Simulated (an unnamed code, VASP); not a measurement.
## TiO2 in VASP and in the unnamed code

```
CELL_PARAMETERS angstrom
4.59220 0.00000 0.00000
0.00000 4.59220 0.00000
0.00000 0.00000 2.95740
ATOMIC_POSITIONS crystal
Ti 0.00000 0.00000 0.00000
Ti 0.50000 0.50000 0.50000
O 0.30496 0.30496 0.00000
O 0.19504 0.80496 0.50000
O 0.69504 0.69504 0.00000
O 0.80496 0.19504 0.50000
```

Alike in both runs: task relaxation of cell and atoms; functional r2SCAN; k mesh 4 × 4 × 6; no spin polarisation.

```csv
,VASP,unnamed code
version,VASP 6.6.1,unnamed code
potentials or method,"VASP PAW PBE potentials, release 64 (Ti_sv, O), cutoff 600 eV","plane waves, PAW"
occupations,"gaussian, width 0.01 eV",fixed
valence electrons in the cell,48,48
```

```tsv
	VASP	unnamed code	unnamed code less VASP
relaxed volume (Å³/atom)	10.45	10.40	-0.043
relaxed length of the cell vector where the two differ most in proportion (Å)	2.963	2.954	-0.0088
```

VASP's potentials were made for PBE, not for r2SCAN.

Time and hardware:

|  | VASP | unnamed code |
| --- | --- | --- |
| wall time | not given | 23 s |
| run on | 1 core | 1 thread |
| processor | Intel Xeon Platinum 8259CL (Skylake/Cascade Lake) | Arm Neoverse V2 |
| launch command | `mpirun -np 1 vasp_std > vasp.out` | not recorded |

Each run was timed once on a host shared with other jobs, which can slow it. The unnamed code's time covers its whole relaxation, of 5 steps. The unnamed code was a development build.
